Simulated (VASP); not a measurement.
# TiCo (Pm-3m) in VASP: single point with r2SCAN

Aim: the single point of TiCo with r2SCAN.

Everything below comes from runs of VASP 6.6.1. Logs are shortened: lines on timing, memory, paths and dates and some standing lists are left out, and cuts for length are marked.

## Step 1: The cell of the first run

Symmetry: Pm-3m, No. 221, cubic system. The conventional cell has a = 2.970 Å, b = 2.970 Å, c = 2.970 Å, α = 90.00°, β = 90.00°, γ = 90.00°. Within 3.4 Å of Co (site symmetry m-3m) lie 8 Ti at 2.57 Å and 6 Co at 2.97 Å. Within 3.4 Å of Ti (site symmetry m-3m) lie 8 Co at 2.57 Å and 6 Ti at 2.97 Å.

## Step 2: Single point, r2SCAN

Contents of POSCAR:

```
TiCo
1.0
    2.9698060000      0.0000000000      0.0000000000
    0.0000000000      2.9698060000      0.0000000000
    0.0000000000      0.0000000000      2.9698060000
Co Ti
1 1
Direct
    0.0000000000      0.0000000000      0.0000000000
    0.5000000000      0.5000000000      0.5000000000
```

Contents of INCAR.step1:

```
SYSTEM = TiCo
PREC     = Accurate       ! precision mode
ENCUT    = 660            ! plane-wave cutoff, eV
ISMEAR   = 1              ! smearing method
SIGMA    = 0.0623         ! smearing width, eV
LREAL    = .FALSE.        ! projectors in reciprocal space
LASPH    = .TRUE.         ! aspherical terms in the spheres
NELM     = 120            ! most SCF steps
NBANDS   = 18             ! bands
GGA      = PE             ! functional
ALGO     = Normal         ! electronic algorithm
EDIFF    = 1E-5           ! SCF threshold, eV
LWAVE    = .TRUE.         ! write WAVECAR
LCHARG   = .FALSE.        ! write CHGCAR
GGA_COMPAT= .FALSE.
```

Contents of INCAR.step2:

```
SYSTEM = TiCo
PREC     = Accurate       ! precision mode
ENCUT    = 660            ! plane-wave cutoff, eV
EDIFF    = 1E-6           ! SCF threshold, eV
ISMEAR   = 1              ! smearing method
SIGMA    = 0.0623         ! smearing width, eV
LREAL    = .FALSE.        ! projectors in reciprocal space
LASPH    = .TRUE.         ! aspherical terms in the spheres
NELM     = 120            ! most SCF steps
ALGO     = Normal         ! electronic algorithm
ISIF     = 2              ! what is computed and relaxed
LWAVE    = .FALSE.        ! write WAVECAR
LCHARG   = .FALSE.        ! write CHGCAR
METAGGA  = R2SCAN         ! meta-GGA
LMIXTAU  = .TRUE.       
NBANDS   = 18             ! bands
ISTART   = 1            
GGA_COMPAT= .FALSE.
```

Contents of KPOINTS:

```
regular mesh
0
G
  11 11 11
  0 0 0
```

Potentials or basis: VASP PAW PBE potentials, release 64 (Co, Ti_sv).

Launch:

```sh
$ cat potpaw_PBE.64/Co/POTCAR potpaw_PBE.64/Ti_sv/POTCAR > POTCAR
$ cp INCAR.step1 INCAR
$ mpirun -np 1 vasp_std > vasp.out
$ cp INCAR.step2 INCAR
$ mpirun -np 1 vasp_std > vasp.out
```

OUTCAR:

```text
SYSTEM = TiCo
   PREC = Accurate
   ENCUT = 660
   EDIFF = 1E-6
   ISMEAR = 1
   LREAL = .FALSE.
   LASPH = .TRUE.
   NELM = 120
   ISIF = 2
   METAGGA = R2SCAN
   ISTART = 1

 ion  position               nearest neighbor table
   1  0.000  0.000  0.000-   2 2.57   2 2.57   2 2.57   2 2.57   2 2.57   2 2.57   2 2.57   2 2.57

   2  0.500  0.500  0.500-   1 2.57   1 2.57   1 2.57   1 2.57   1 2.57   1 2.57   1 2.57   1 2.57

  LATTYP: Found a simple cubic cell.
 ALAT       =     2.9698060000

  Lattice vectors:

 A1 = (   2.9698060000,   0.0000000000,   0.0000000000)
 A2 = (   0.0000000000,   2.9698060000,   0.0000000000)
 A3 = (   0.0000000000,   0.0000000000,   2.9698060000)

Analysis of symmetry for initial positions (statically):
=====================================================================
 Subroutine PRICEL returns:
 Original cell was already a primitive cell.

 Routine SETGRP: Setting up the symmetry group for a
 simple cubic supercell.

 Subroutine GETGRP returns: Found 48 space group operations
 (whereof 48 operations were pure point group operations)
 out of a pool of 48 trial point group operations.

The static configuration has the point symmetry O_h .

Analysis of symmetry for dynamics (positions and initial velocities):
=====================================================================
 Subroutine PRICEL returns:
 Original cell was already a primitive cell.

 Routine SETGRP: Setting up the symmetry group for a
 simple cubic supercell.

 Subroutine GETGRP returns: Found 48 space group operations
 (whereof 48 operations were pure point group operations)
 out of a pool of 48 trial point group operations.

The dynamic configuration has the point symmetry O_h .

 Subroutine INISYM returns: Found 48 space group operations
 (whereof 48 operations are pure point group operations),
 and found     1 'primitive' translations

----------------------------------------------------------------------------------------

                                     Primitive cell

  volume of cell :      26.1929

  direct lattice vectors                    reciprocal lattice vectors
     2.969806000  0.000000000  0.000000000     0.336722331  0.000000000  0.000000000
     0.000000000  2.969806000  0.000000000     0.000000000  0.336722331  0.000000000
     0.000000000  0.000000000  2.969806000     0.000000000  0.000000000  0.336722331

  length of vectors
     2.969806000  2.969806000  2.969806000     0.336722331  0.336722331  0.336722331

  position of ions in fractional coordinates (direct lattice)
     0.000000000  0.000000000  0.000000000
     0.500000000  0.500000000  0.500000000
[... 78 lines left out ...]
   LREAL  =      F    real-space projection
   EDIFFG = 0.1E-04   stopping-criterion for IOM
   NSW    =      0    number of steps for IOM
   IBRION =     -1    ionic relax: 0-MD 1-quasi-New 2-CG
   NFREE  =      0    steps in history (QN), initial steepest desc. (CG)
   ISIF   =      2    stress and relaxation
   ISYM   =      2    0-nonsym 1-usesym 2-fastsym
   POTIM  = 0.5000    time-step for ionic-motion
   TEBEG  =    0.0;   TEEND  =   0.0 temperature during run
   PSTRESS=    0.0 pullay stress
   NELECT =      21.0000    total number of electrons
   NUPDOWN=      -1.0000    fix difference up-down
   EMIN   =  10.00;   EMAX   =-10.00  energy-range for DOS
   EFERMI =   0.00;   METHOD = LEGACY
   ISMEAR =     1;   SIGMA  =   0.06  broadening in eV -4-tet -1-fermi 0-gaus
   EFERMI_NEDOS =   21; number of points for ismear=-14 and -15
   IALGO  =     38    algorithm
   IMIX   =      4    mixing-type and parameters
     AMIX     =   0.40;   BMIX     =  1.00
     AMIX_MAG =   1.60;   BMIX_MAG =  1.00
  volume/ion in A,a.u.               =      13.10        88.38
  Fermi-wavevector in a.u.,A,eV,Ry     =   1.520850  2.873991 31.470087  2.312986
  Thomas-Fermi vector in A             =   2.629645
   LORBIT       =      0    0 simple, 1 ext, 2 COOP (PROOUT), +10 PAW based schemes
   METAGGA = R2SCAN    functional components
   LHFCALC =     F    Hartree Fock is set to
   AEXX    =    0.0000 exact exchange contribution
   IVDW    =     0    specifies the selected vdW correction
   LEPSILON=     F    determine dielectric tensor
   LRPA    =     F    only Hartree local field effects (RPA)
 non-spin polarized calculation
 Methfessel and Paxton  Order N= 1 SIGMA  =   0.06
  energy-cutoff  :      660.00
  volume of cell :       26.19
 maximum number of plane-waves:      1021
 NGX is ok and might be reduce to    28

 number of electron      20.9999994 magnetization

 Free energy of the ion-electron system (eV)
  ---------------------------------------------------
  ext. energy  EPLUGINS =         0.00000000
  ---------------------------------------------------
  free energy    TOTEN  =       -26.71249637 eV

  energy without entropy =      -26.71222142  energy(sigma->0) =      -26.71240472

 E-fermi :  10.1174     XC(G=0): -13.7365

 val. band max:       10.1106327445   @ k =   0.4545   0.4545   0.1818
 cond. band min:      10.1183872414   @ k =   0.3636   0.0909   0.0909
 fundamental gap:      0.0077544970
 Fermi energy:        10.1174116048

 k-point     1 :       0.0000    0.0000    0.0000
  band No.  band energies     occupation
      1     -49.5092      2.00000
      2     -24.5478      2.00000
      3     -24.5478      2.00000
      4     -24.5478      2.00000
      5       1.9112      2.00000
      6       6.1403      2.00000
[... 481 lines left out ...]
      5       3.6574      2.00000
      6       6.7683      2.00000
[... 10 lines left out ...]
     17      21.4358      0.00000
     18      21.6809      0.00000

 [... further k-points ...]

------------------------ aborting loop because EDIFF is reached ----------------------------------------

  FORCE on cell =-STRESS in cart. coord.  units (eV):
  Direction    XX          YY          ZZ          XY          YZ          ZX
  --------------------------------------------------------------------------------------
  -------------------------------------------------------------------------------------
  Total       -0.5247823     -0.5247823     -0.5247823     -0.0000000     -0.0000000      0.0000000
  in kB      -32.1000374    -32.1000374    -32.1000374     -0.0000000     -0.0000000      0.0000000
  external PRESSURE =     -32.1000374 kB  Pullay stress =       0.0000000 kB

 VOLUME and BASIS-vectors are now :
 -----------------------------------------------------------------------------
  energy-cutoff  :      660.00
  volume of cell :       26.19
      direct lattice vectors                 reciprocal lattice vectors
     2.969806000  0.000000000  0.000000000     0.336722331  0.000000000  0.000000000
     0.000000000  2.969806000  0.000000000     0.000000000  0.336722331  0.000000000
     0.000000000  0.000000000  2.969806000     0.000000000  0.000000000  0.336722331

 POSITION                                       TOTAL-FORCE (eV/Angst)
 -----------------------------------------------------------------------------------
      0.00000      0.00000      0.00000         0.000000      0.000000      0.000000
      1.48490      1.48490      1.48490         0.000000      0.000000      0.000000
 -----------------------------------------------------------------------------------
    total drift:                                0.000000      0.000000      0.000000

  FREE ENERGIE OF THE ION-ELECTRON SYSTEM (eV)
  ---------------------------------------------------
  free  energy   TOTEN  =       -26.7124963744 eV

  energy  without entropy=      -26.7122214167  energy(sigma->0) =      -26.71240472
```

OUTCAR.step1:

```text
SYSTEM = TiCo
   PREC = Accurate
   ENCUT = 660
   ISMEAR = 1
   LREAL = .FALSE.
   LASPH = .TRUE.
[... 727 lines left out ...]
      0.00000      0.00000      0.00000         0.000000      0.000000      0.000000
      1.48490      1.48490      1.48490         0.000000      0.000000      0.000000
 -----------------------------------------------------------------------------------
    total drift:                                0.000000      0.000000      0.000000

  FREE ENERGIE OF THE ION-ELECTRON SYSTEM (eV)
  ---------------------------------------------------
  free  energy   TOTEN  =       -15.6384901776 eV

  energy  without entropy=      -15.6388025316  energy(sigma->0) =      -15.63859430
```

Run time: 6.4 min. Hardware: 1 thread of Intel Xeon 8481C, shared host; peak memory 0.19 GiB.

What came out:

| Quantity | Value |
| --- | --- |
| Free energy | -26.7125 eV |
| Pressure | -3.2 GPa |
| Band gap on the k mesh | zero (an odd number of electrons rules out a gap without spin polarisation) |

Caveat: the cell stands under tension; the PAW data sets were made with another functional, which shifts forces and pressure a little; the run has no spin polarisation. Spin polarisation is off, so any magnetic state and its effect on volume and gap are missing.
